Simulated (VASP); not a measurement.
# CoSi (P2_13) in VASP: single point with LDA

Aim: the single point of CoSi with LDA.

Everything below comes from runs of VASP 6.6.1. Logs are shortened: lines on timing, memory, paths and dates and some standing lists are left out, and cuts for length are marked.

### Step 1. The cell of the first run

Symmetry: P2_13, No. 198, cubic system. The conventional cell has a = 4.383 Å, b = 4.383 Å, c = 4.383 Å, α = 90.00°, β = 90.00°, γ = 90.00°. Co (site symmetry 3) has 7 Si at 2.29 to 2.41 Å and 6 Co at 2.70 Å within 3.0 Å. Si (site symmetry 3) has 7 Co at 2.29 to 2.41 Å and 6 Si at 2.71 Å within 3.0 Å.

### Step 2. Single point, LDA

File INCAR:

```
PREC = Accurate ; ENCUT = 600
EDIFF = 1E-6 ; ISMEAR = 0
SIGMA = 0.1 ; LREAL = F
LASPH = T ; NELM = 120
ALGO = Normal ; ISIF = 2
LWAVE = F ; LCHARG = F
NBANDS = 36 ; GGA_COMPAT = F
```

File KPOINTS:

```
Automatic mesh
0
Gamma
  8 8 8
```

File POSCAR:

```
CoSi
1.0
    4.3831181000      0.0000000000      0.0000000000
    0.0000000000      4.3831181000      0.0000000000
    0.0000000000      0.0000000000      4.3831181000
Co Si
4 4
Direct
    0.8551768598      0.6448231402      0.3551768598
    0.6448231402      0.3551768598      0.8551768598
    0.3551768598      0.8551768598      0.6448231402
    0.1448231402      0.1448231402      0.1448231402
    0.1572529561      0.3427470439      0.6572529561
    0.3427470439      0.6572529561      0.1572529561
    0.6572529561      0.1572529561      0.3427470439
    0.8427470439      0.8427470439      0.8427470439
```

Potentials or basis: VASP PAW LDA potentials, release 64 (Co, Si).

Launch:

```
$ cat potpaw_LDA.64/Co/POTCAR potpaw_LDA.64/Si/POTCAR > POTCAR
$ mpirun -np 1 vasp_std > vasp.out
```

OUTCAR:

```text
PREC = Accurate
   ENCUT = 600
   EDIFF = 1E-6
   ISMEAR = 0
   LREAL = F
   LASPH = T
   NELM = 120
   ISIF = 2

 ion  position               nearest neighbor table
   1  0.855  0.645  0.355-   5 2.29   6 2.31   7 2.31   8 2.31   7 2.41   8 2.41   6 2.41   2 2.70
                             2 2.70   3 2.70   4 2.70   3 2.70   4 2.70
   2  0.645  0.355  0.855-   6 2.29   5 2.31   7 2.31   8 2.31   5 2.41   7 2.41   8 2.41   1 2.70
                             1 2.70   3 2.70   3 2.70   4 2.70   4 2.70
   3  0.355  0.855  0.645-   7 2.29   6 2.31   5 2.31   8 2.31   6 2.41   5 2.41   8 2.41   1 2.70
                             4 2.70   2 2.70   2 2.70   1 2.70   4 2.70
   4  0.145  0.145  0.145-   8 2.29   6 2.31   7 2.31   5 2.31   6 2.41   5 2.41   7 2.41   2 2.70
                             3 2.70   1 2.70   3 2.70   1 2.70   2 2.70
   5  0.157  0.343  0.657-   1 2.29   2 2.31   3 2.31   4 2.31   3 2.41   4 2.41   2 2.41   8 2.71
                             6 2.71   6 2.71   8 2.71   7 2.71   7 2.71
   6  0.343  0.657  0.157-   2 2.29   1 2.31   3 2.31   4 2.31   1 2.41   3 2.41   4 2.41   8 2.71
                             5 2.71   5 2.71   7 2.71   7 2.71   8 2.71
   7  0.657  0.157  0.343-   3 2.29   2 2.31   1 2.31   4 2.31   2 2.41   1 2.41   4 2.41   8 2.71
                             8 2.71   5 2.71   6 2.71   6 2.71   5 2.71
   8  0.843  0.843  0.843-   4 2.29   2 2.31   3 2.31   1 2.31   2 2.41   1 2.41   3 2.41   5 2.71
                             6 2.71   7 2.71   7 2.71   5 2.71   6 2.71

  LATTYP: Found a simple cubic cell.
 ALAT       =     4.3831181000

  Lattice vectors:

 A1 = (   4.3831181000,   0.0000000000,   0.0000000000)
 A2 = (   0.0000000000,   4.3831181000,   0.0000000000)
 A3 = (   0.0000000000,   0.0000000000,   4.3831181000)

Analysis of symmetry for initial positions (statically):
=====================================================================
 Subroutine PRICEL returns:
 Original cell was already a primitive cell.

 Routine SETGRP: Setting up the symmetry group for a
 simple cubic supercell.

 Subroutine GETGRP returns: Found 12 space group operations
 (whereof  3 operations were pure point group operations)
 out of a pool of 48 trial point group operations.

The static configuration has the point symmetry C_3 .
 The point group associated with its full space group is T   .

Analysis of symmetry for dynamics (positions and initial velocities):
=====================================================================
 Subroutine PRICEL returns:
 Original cell was already a primitive cell.

 Routine SETGRP: Setting up the symmetry group for a
 simple cubic supercell.

 Subroutine GETGRP returns: Found 12 space group operations
[... 126 lines left out ...]
   PSTRESS=    0.0 pullay stress
   NELECT =      52.0000    total number of electrons
   NUPDOWN=      -1.0000    fix difference up-down
   EMIN   =  10.00;   EMAX   =-10.00  energy-range for DOS
   EFERMI =   0.00;   METHOD = LEGACY
   ISMEAR =     0;   SIGMA  =   0.10  broadening in eV -4-tet -1-fermi 0-gaus
   EFERMI_NEDOS =   21; number of points for ismear=-14 and -15
   IALGO  =     38    algorithm
   IMIX   =      4    mixing-type and parameters
     AMIX     =   0.40;   BMIX     =  1.00
     AMIX_MAG =   1.60;   BMIX_MAG =  1.00
  volume/ion in A,a.u.               =      10.53        71.03
  Fermi-wavevector in a.u.,A,eV,Ry     =   1.394096  2.634460 26.442984  1.943504
  Thomas-Fermi vector in A             =   2.517679
   LORBIT       =      0    0 simple, 1 ext, 2 COOP (PROOUT), +10 PAW based schemes
   GGA     = CA    functional components
   LHFCALC =     F    Hartree Fock is set to
   AEXX    =    0.0000 exact exchange contribution
   IVDW    =     0    specifies the selected vdW correction
   LEPSILON=     F    determine dielectric tensor
   LRPA    =     F    only Hartree local field effects (RPA)
 non-spin polarized calculation
 Gauss-broadening in eV      SIGMA  =   0.10
  energy-cutoff  :      600.00
  volume of cell :       84.21
 maximum number of plane-waves:      2841
   NGX = 17   NGY = 17   NGZ = 17

 number of electron      51.9999986 magnetization

 Free energy of the ion-electron system (eV)
  ---------------------------------------------------
  ext. energy  EPLUGINS =         0.00000000
  ---------------------------------------------------
  free energy    TOTEN  =       -62.61740416 eV

  energy without entropy =      -62.61092676  energy(sigma->0) =      -62.61416546

 E-fermi :  12.4879     XC(G=0): -13.2191

 val. band max:       12.4704725379   @ k =   0.0000   0.0000   0.0000
 cond. band min:      12.6127047616   @ k =   0.3750   0.3750   0.3750
 fundamental gap:      0.1422322236
 Fermi energy:        12.4878808850

 k-point     1 :       0.0000    0.0000    0.0000
  band No.  band energies     occupation
      1      -1.3902      2.00000
      2       4.1960      2.00000
      3       4.1960      2.00000
      4       4.1960      2.00000
      5       6.8838      2.00000
      6       6.8838      2.00000
[... 925 lines left out ...]
     35      17.4528      0.00000
     36      18.3025      0.00000

 [... further k-points ...]

------------------------ aborting loop because EDIFF is reached ----------------------------------------

  FORCE on cell =-STRESS in cart. coord.  units (eV):
  Direction    XX          YY          ZZ          XY          YZ          ZX
  --------------------------------------------------------------------------------------
  -------------------------------------------------------------------------------------
  Total       -2.6824818     -2.6824818     -2.6824818      0.0000000      0.0000000      0.0000000
  in kB      -51.0384945    -51.0384945    -51.0384945      0.0000000      0.0000000      0.0000000
  external PRESSURE =     -51.0384945 kB  Pullay stress =       0.0000000 kB

 VOLUME and BASIS-vectors are now :
 -----------------------------------------------------------------------------
  energy-cutoff  :      600.00
  volume of cell :       84.21
      direct lattice vectors                 reciprocal lattice vectors
     4.383118100  0.000000000  0.000000000     0.228148085  0.000000000  0.000000000
     0.000000000  4.383118100  0.000000000     0.000000000  0.228148085  0.000000000
     0.000000000  0.000000000  4.383118100     0.000000000  0.000000000  0.228148085

 POSITION                                       TOTAL-FORCE (eV/Angst)
 -----------------------------------------------------------------------------------
      3.74834      2.82634      1.55678        -0.006596      0.006596     -0.006596
      2.82634      1.55678      3.74834         0.006596     -0.006596     -0.006596
      1.55678      3.74834      2.82634        -0.006596     -0.006596      0.006596
      0.63478      0.63478      0.63478         0.006596      0.006596      0.006596
      0.68926      1.50230      2.88082        -0.002278      0.002278     -0.002278
      1.50230      2.88082      0.68926         0.002278     -0.002278     -0.002278
      2.88082      0.68926      1.50230        -0.002278     -0.002278      0.002278
      3.69386      3.69386      3.69386         0.002278      0.002278      0.002278
 -----------------------------------------------------------------------------------
    total drift:                                0.000000     -0.000000      0.000000

  FREE ENERGIE OF THE ION-ELECTRON SYSTEM (eV)
  ---------------------------------------------------
  free  energy   TOTEN  =       -62.6174041561 eV

  energy  without entropy=      -62.6109267644  energy(sigma->0) =      -62.61416546
```

OSZICAR:

```text
N       E                     dE             d eps       ncg     rms          rms(c)
DAV:   1     0.379693213750E+03    0.37969E+03   -0.24336E+04  3240   0.188E+03
DAV:   2    -0.347885216837E+02   -0.41448E+03   -0.39602E+03  3240   0.389E+02
DAV:   3    -0.670194346808E+02   -0.32231E+02   -0.30707E+02  3536   0.131E+02
DAV:   4    -0.683668846863E+02   -0.13475E+01   -0.13327E+01  4260   0.244E+01
DAV:   5    -0.684132308354E+02   -0.46346E-01   -0.46301E-01  4220   0.430E+00    0.283E+01
DAV:   6    -0.732270938081E+02   -0.48139E+01   -0.10095E+02  4264   0.132E+02    0.259E+01
DAV:   7    -0.626279475232E+02    0.10599E+02   -0.43864E+01  3784   0.962E+01    0.784E+00
DAV:   8    -0.627247538326E+02   -0.96806E-01   -0.38027E+00  3680   0.104E+01    0.302E+00
DAV:   9    -0.626228923571E+02    0.10186E+00   -0.25164E-01  4732   0.622E+00    0.984E-01
DAV:  10    -0.626196058565E+02    0.32865E-02   -0.19120E-02  3788   0.887E-01    0.440E-01
DAV:  11    -0.626174448255E+02    0.21610E-02   -0.30587E-03  5404   0.634E-01    0.990E-02
DAV:  12    -0.626174118966E+02    0.32929E-04   -0.28933E-04  4776   0.160E-01    0.506E-02
DAV:  13    -0.626174097471E+02    0.21494E-05   -0.80321E-05  5068   0.568E-02    0.278E-02
DAV:  14    -0.626174041316E+02    0.56155E-05   -0.21057E-05  4820   0.444E-02    0.686E-03
DAV:  15    -0.626174041561E+02   -0.24542E-07   -0.95119E-07  1924   0.863E-03
   1 F= -.62617404E+02 E0= -.62614165E+02  d E =-.647739E-02
```

Run time: 2.1 min. Hardware: 1 thread of Intel Xeon 8481C, shared host; peak memory 0.26 GiB.

Results:

* Free energy: -62.6174 eV
* Pressure: -5.1 GPa
* Largest force: 0.011 eV/Å
* Band gap on the k mesh: zero (bands 26 and 27 overlap by 0.23 eV)

Forces in eV/Å, atoms in the order of the input:
```
Co  -0.007  0.007 -0.007
Co   0.007 -0.007 -0.007
Co  -0.007 -0.007  0.007
Co   0.007  0.007  0.007
Si  -0.002  0.002 -0.002
Si   0.002 -0.002 -0.002
Si  -0.002 -0.002  0.002
Si   0.002  0.002  0.002
```

Levels at points of the mesh, in eV from the Fermi level:
```csv
k point,band 24,band 25,band 26,band 27,band 28,band 29
"(0.00, 0.00, 0.00)",-0.83,-0.02,-0.02,-0.02,2.64,2.64
"(0.50, 0.00, 0.00)",-0.70,-0.52,-0.52,1.04,1.04,1.58
"(0.50, 0.50, 0.00)",-1.06,-0.05,-0.05,0.61,0.61,2.12
"(0.50, 0.50, 0.50)",-1.30,-0.25,-0.25,-0.25,-0.25,5.58
```

Caveat: the cell stands under tension. Spin polarisation is off, so any magnetic state and its effect on volume and gap are missing.

The gap in the log of VASP goes by the Fermi energy; the results here count the filled bands.